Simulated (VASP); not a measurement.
# Ga2O3 (R-3c) in VASP: single point with PBE

Aim: the single point of Ga2O3 with PBE.

Everything below comes from runs of VASP 6.6.1. Logs are shortened: lines on timing, memory, paths and dates and some standing lists are left out, and cuts for length are marked.

**1. The cell of the first run**

The structure is trigonal, space group R-3c (No. 167). The conventional cell has a = 5.058 Å, b = 5.058 Å, c = 13.624 Å, α = 90.00°, β = 90.00°, γ = 120.00°. Ga (site symmetry 3) has 6 O at 1.95 to 2.10 Å within 2.6 Å. O (site symmetry 2) has 4 Ga at 1.95 to 2.10 Å and 8 O at 2.66 to 2.88 Å within 2.9 Å.

**2. Single point, PBE**

INCAR

```
SYSTEM = Ga2O3
ALGO = Normal
EDIFF = 1E-6
ENCUT = 600
GGA = PE
GGA_COMPAT = .False.
ISIF = 2
ISMEAR = 0
LASPH = .True.
LCHARG = .False.
LREAL = .False.
LWAVE = .False.
NBANDS = 55
NELM = 120
PREC = Accurate
SIGMA = 0.02
```

KPOINTS

```
k-points
0
Gamma
  6 6 6
  0 0 0
```

POSCAR

```
Ga2O3
1.0
    2.5289396422      1.4600840001      4.5412477825
   -2.5289396422      1.4600840001      4.5412477825
    0.0000000000     -2.9201679495      4.5412477987
Ga O
4 6
Direct
    0.3558562672      0.3558562672      0.3558562672
    0.1441437328      0.1441437328      0.1441437328
    0.6441437328      0.6441437328      0.6441437328
    0.8558562672      0.8558562672      0.8558562672
    0.5531015965      0.9468984035      0.2500000000
    0.2500000000      0.5531015965      0.9468984035
    0.9468984035      0.2500000000      0.5531015965
    0.4468984035      0.0531015965      0.7500000000
    0.7500000000      0.4468984035      0.0531015965
    0.0531015965      0.7500000000      0.4468984035
```

Potentials or basis: VASP PAW PBE potentials, release 64 (Ga_d, O).

Command:

```bash
$ cat potpaw_PBE.64/Ga_d/POTCAR potpaw_PBE.64/O/POTCAR > POTCAR
$ mpirun -np 1 vasp_std > vasp.out
```

OUTCAR:

```text
SYSTEM = Ga2O3
   EDIFF = 1E-6
   ENCUT = 600
   GGA = PE
   ISIF = 2
   ISMEAR = 0
   LASPH = .True.
   LREAL = .False.
   NELM = 120
   PREC = Accurate

 ion  position               nearest neighbor table
   1  0.356  0.356  0.356-   8 1.95  10 1.95   9 1.95   6 2.10   5 2.10   7 2.10   2 2.88
   2  0.144  0.144  0.144-   8 1.95   9 1.95  10 1.95   7 2.10   5 2.10   6 2.10   1 2.88
   3  0.644  0.644  0.644-   5 1.95   7 1.95   6 1.95   9 2.10   8 2.10  10 2.10   4 2.88
   4  0.856  0.856  0.856-   5 1.95   6 1.95   7 1.95  10 2.10   8 2.10   9 2.10   3 2.88
   5  0.553  0.947  0.250-   3 1.95   4 1.95   1 2.10   2 2.10
   6  0.250  0.553  0.947-   4 1.95   3 1.95   1 2.10   2 2.10
   7  0.947  0.250  0.553-   3 1.95   4 1.95   2 2.10   1 2.10
   8  0.447  0.053  0.750-   1 1.95   2 1.95   3 2.10   4 2.10
   9  0.750  0.447  0.053-   2 1.95   1 1.95   3 2.10   4 2.10
  10  0.053  0.750  0.447-   1 1.95   2 1.95   4 2.10   3 2.10

  LATTYP: Found a trigonal (rhomboedric) cell.
 ALAT       =     5.3991029276
 COS(alpha) =     0.5612029387

  Lattice vectors:

 A1 = (   2.5289396422,   1.4600840001,   4.5412477825)
 A2 = (  -2.5289396422,   1.4600840001,   4.5412477825)
 A3 = (   0.0000000000,  -2.9201679495,   4.5412477987)

Analysis of symmetry for initial positions (statically):
=====================================================================
 Subroutine PRICEL returns:
 Original cell was already a primitive cell.

 Routine SETGRP: Setting up the symmetry group for a
 trigonal (rhombohedral) supercell.

 Subroutine GETGRP returns: Found 12 space group operations
 (whereof  6 operations were pure point group operations)
 out of a pool of 12 trial point group operations.

The static configuration has the point symmetry S_6 .
 The point group associated with its full space group is D_3d.

Analysis of symmetry for dynamics (positions and initial velocities):
=====================================================================
 Subroutine PRICEL returns:
 Original cell was already a primitive cell.

 Routine SETGRP: Setting up the symmetry group for a
 trigonal (rhombohedral) supercell.

 Subroutine GETGRP returns: Found 12 space group operations
 (whereof  6 operations were pure point group operations)
 out of a pool of 12 trial point group operations.

The dynamic configuration has the point symmetry S_6 .
 The point group associated with its full space group is D_3d.

 Subroutine INISYM returns: Found 12 space group operations
[... 117 lines left out ...]
   IBRION =     -1    ionic relax: 0-MD 1-quasi-New 2-CG
   NFREE  =      0    steps in history (QN), initial steepest desc. (CG)
   ISIF   =      2    stress and relaxation
   ISYM   =      2    0-nonsym 1-usesym 2-fastsym
   POTIM  = 0.5000    time-step for ionic-motion
   TEBEG  =    0.0;   TEEND  =   0.0 temperature during run
   PSTRESS=    0.0 pullay stress
   NELECT =      88.0000    total number of electrons
   NUPDOWN=      -1.0000    fix difference up-down
   EMIN   =  10.00;   EMAX   =-10.00  energy-range for DOS
   EFERMI =   0.00;   METHOD = LEGACY
   ISMEAR =     0;   SIGMA  =   0.02  broadening in eV -4-tet -1-fermi 0-gaus
   EFERMI_NEDOS =   21; number of points for ismear=-14 and -15
   IALGO  =     38    algorithm
   IMIX   =      4    mixing-type and parameters
     AMIX     =   0.40;   BMIX     =  1.00
     AMIX_MAG =   1.60;   BMIX_MAG =  1.00
  volume/ion in A,a.u.               =      10.06        67.90
  Fermi-wavevector in a.u.,A,eV,Ry     =   1.565626  2.958605 33.350411  2.451186
  Thomas-Fermi vector in A             =   2.668075
   LORBIT       =      0    0 simple, 1 ext, 2 COOP (PROOUT), +10 PAW based schemes
   GGA     = PE    functional components
   LHFCALC =     F    Hartree Fock is set to
   AEXX    =    0.0000 exact exchange contribution
   IVDW    =     0    specifies the selected vdW correction
   LEPSILON=     F    determine dielectric tensor
   LRPA    =     F    only Hartree local field effects (RPA)
 non-spin polarized calculation
 Gauss-broadening in eV      SIGMA  =   0.02
  energy-cutoff  :      600.00
  volume of cell :      100.61
 maximum number of plane-waves:      3378
 NGX is ok and might be reduce to    48
   NGX = 21   NGY = 21   NGZ = 21

 number of electron      88.0000001 magnetization

 Free energy of the ion-electron system (eV)
  ---------------------------------------------------
  ext. energy  EPLUGINS =         0.00000000
  ---------------------------------------------------
  free energy    TOTEN  =       -59.40828305 eV

  energy without entropy =      -59.40828305  energy(sigma->0) =      -59.40828305

 E-fermi :   4.2201     XC(G=0): -11.9615

 val. band max:        4.1026202364   @ k =  -0.1667   0.1667   0.0000
 cond. band min:       6.4939350421   @ k =   0.0000   0.0000   0.0000
 fundamental gap:      2.3913148057
 Fermi energy:         4.2200934646

 k-point     1 :       0.0000    0.0000    0.0000
  band No.  band energies     occupation
      1     -14.5796      2.00000
      2     -12.7210      2.00000
      3     -12.7210      2.00000
      4     -12.6975      2.00000
      5     -12.6789      2.00000
      6     -12.6789      2.00000
[... 1381 lines left out ...]
     54      15.8539      0.00000
     55      16.1454      0.00000

 [... further k-points ...]
[... 5 lines left out ...]
  --------------------------------------------------------------------------------------
  -------------------------------------------------------------------------------------
  Total        0.4625461      0.4625461      0.3823675     -0.0000000     -0.0000000      0.0000000
  in kB        7.3658494      7.3658494      6.0890401     -0.0000000     -0.0000000      0.0000000
  external PRESSURE =       6.9402463 kB  Pullay stress =       0.0000000 kB

 VOLUME and BASIS-vectors are now :
 -----------------------------------------------------------------------------
  energy-cutoff  :      600.00
  volume of cell :      100.61
      direct lattice vectors                 reciprocal lattice vectors
     2.528939642  1.460084000  4.541247783     0.197711322  0.114148685  0.073401265
    -2.528939642  1.460084000  4.541247783    -0.197711322  0.114148685  0.073401265
     0.000000000 -2.920167950  4.541247799     0.000000000 -0.228297370  0.073401266

 POSITION                                       TOTAL-FORCE (eV/Angst)
 -----------------------------------------------------------------------------------
      0.00000      0.00000      4.84809         0.000000      0.000000      0.010005
      0.00000      0.00000      1.96378         0.000000     -0.000000     -0.010005
      0.00000      0.00000      8.77565         0.000000     -0.000000     -0.010005
      0.00000      0.00000     11.65997         0.000000      0.000000      0.010005
     -0.99589      1.46008      7.94718         0.001292     -0.000000      0.000000
     -0.76653     -1.59251      7.94718        -0.000646      0.001119     -0.000000
      1.76241      0.13242      7.94718        -0.000646     -0.001119      0.000000
      0.99589     -1.46008      5.67656        -0.001292     -0.000000      0.000000
      0.76653      1.59251      5.67656         0.000646     -0.001119      0.000000
     -1.76241     -0.13242      5.67656         0.000646      0.001119     -0.000000
 -----------------------------------------------------------------------------------
    total drift:                               -0.000000      0.000000      0.000000

  FREE ENERGIE OF THE ION-ELECTRON SYSTEM (eV)
  ---------------------------------------------------
  free  energy   TOTEN  =       -59.4082830480 eV

  energy  without entropy=      -59.4082830480  energy(sigma->0) =      -59.40828305
```

OSZICAR:

```text
N       E                     dE             d eps       ncg     rms          rms(c)
DAV:   1     0.126925350158E+04    0.12693E+04   -0.43451E+04  4269   0.325E+03
DAV:   2     0.215946814576E+03   -0.10533E+04   -0.98588E+03  3552   0.870E+02
DAV:   3    -0.455609548108E+02   -0.26151E+03   -0.25400E+03  4059   0.276E+02
DAV:   4    -0.671335952857E+02   -0.21573E+02   -0.21320E+02  4355   0.838E+01
DAV:   5    -0.679210333819E+02   -0.78744E+00   -0.78568E+00  4613   0.166E+01    0.170E+01
DAV:   6    -0.593200510319E+02    0.86010E+01   -0.28897E+01  6241   0.581E+01    0.474E+00
DAV:   7    -0.594567541300E+02   -0.13670E+00   -0.28256E+00  3900   0.952E+00    0.327E+00
DAV:   8    -0.594403580199E+02    0.16396E-01   -0.50400E-01  5249   0.533E+00    0.133E+00
DAV:   9    -0.594071399371E+02    0.33218E-01   -0.18169E-01  5632   0.461E+00    0.202E-01
DAV:  10    -0.594081362153E+02   -0.99628E-03   -0.12060E-02  4991   0.106E+00    0.588E-02
DAV:  11    -0.594082671022E+02   -0.13089E-03   -0.15613E-03  4512   0.449E-01    0.279E-02
DAV:  12    -0.594082821683E+02   -0.15066E-04   -0.24346E-04  4316   0.133E-01    0.159E-02
DAV:  13    -0.594082834736E+02   -0.13053E-05   -0.28514E-05  4968   0.310E-02    0.417E-03
DAV:  14    -0.594082830480E+02    0.42562E-06   -0.25995E-06  3281   0.114E-02
   1 F= -.59408283E+02 E0= -.59408283E+02  d E =-.325865E-18
```

stdout:

```text
POSCAR found type information on POSCAR GaO
 POSCAR found :  2 types and      10 ions
 scaLAPACK will be used
 LDA part: xc-table for (Slater+PW92), standard interpolation
 POSCAR, INCAR and KPOINTS ok, starting setup
 FFT: planning ... GRIDC
 FFT: planning ... GRID_SOFT
 FFT: planning ... GRID
 WAVECAR not read
 entering main loop
```

Wall time 3.5 min (1 thread of Oxide Virtual Turin-like, shared host); peak memory 0.37 GiB.

Results:

| Quantity | Value |
| --- | --- |
| Free energy | -59.4083 eV |
| Pressure | 0.7 GPa |
| Largest force | 0.010 eV/Å |
| Band gap on the k mesh | 2.39 eV (least direct gap 2.62 eV) |

Forces on the atoms (eV/Å):
```
Ga   0.000  0.000  0.010
Ga   0.000  0.000 -0.010
Ga   0.000  0.000 -0.010
Ga   0.000  0.000  0.010
O    0.001  0.000  0.000
O   -0.001  0.001  0.000
O   -0.001 -0.001  0.000
O   -0.001  0.000  0.000
O    0.001 -0.001  0.000
O    0.001  0.001  0.000
```
